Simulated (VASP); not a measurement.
Write the native input for VASP 6.6.1 that does the following.

| Quantity | Value |
| --- | --- |
| Task | single point |
| Functional | PBE |
| Dispersion | D3(BJ) |
| Potentials or basis | VASP PAW PBE potentials, release 64 (C, Cl, H) |
| Cutoff | 520 eV |
| k mesh | 6 × 6 × 1 |
| Occupations | gaussian, width 0.1 eV |
| Spin | no spin polarisation |
| Dipole correction | yes |
| Further INCAR settings | ALGO = Normal; EDIFF = 1e-06; NBANDS = 31; NELMDL = -8 |

The structure of HC8Cl lies in POSCAR:

```
HC8Cl
1.0
    4.9314011751      0.0000000000      0.0000000000
   -2.4657005876      4.2707186939      0.0000000000
    0.0000000000      0.0000000000     18.0000000000
C Cl H
8 1 1
Direct
    0.1666666667      0.3333333333      0.2222222222
    0.1666666667      0.8333333333      0.2222222222
    0.6666666667      0.3333333333      0.2222222222
    0.6666666667      0.8333333333      0.2222222222
    0.3333333333      0.1666666667      0.2222222222
    0.3333333333      0.6666666667      0.2222222222
    0.8333333333      0.1666666667      0.2222222222
    0.8333333333      0.6666666667      0.2222222222
    0.0206635381      0.3333333333      0.3377777778
    0.3126697953      0.3333333333      0.3377777778
```

The input as run:

INCAR

```
SYSTEM = HC8Cl
  ALGO = Normal
  DIPOL = 0.5 0.5 0.245
  EDIFF = 1E-6
  ENCUT = 520
  GGA = PE
  GGA_COMPAT = .FALSE.
  IDIPOL = 3
  ISIF = 2
  ISMEAR = 0
  IVDW = 12
  LASPH = .TRUE.
  LCHARG = .FALSE.
  LDIPOL = .TRUE.
  LREAL = .FALSE.
  LWAVE = .FALSE.
  NBANDS = 31
  NELM = 120
  NELMDL = -8
  PREC = Accurate
  SIGMA = 0.1
```

KPOINTS

```
k-points
0
G
  6 6 1
  0 0 0
```

Potentials or basis: VASP PAW PBE potentials, release 64 (C, Cl, H).

Command:

```sh
$ cat potpaw_PBE.64/C/POTCAR potpaw_PBE.64/Cl/POTCAR potpaw_PBE.64/H/POTCAR > POTCAR
$ mpirun -np 1 vasp_std > vasp.out
```

Results of the run:

* Largest force: 7.646 eV/Å
* Band gap on the k mesh: 0.53 eV
* Dispersion energy per atom: -0.096 eV

Run time: 15 min on 1 thread of Intel Xeon 8259CL, on a shared host, peak memory 0.62 GiB.
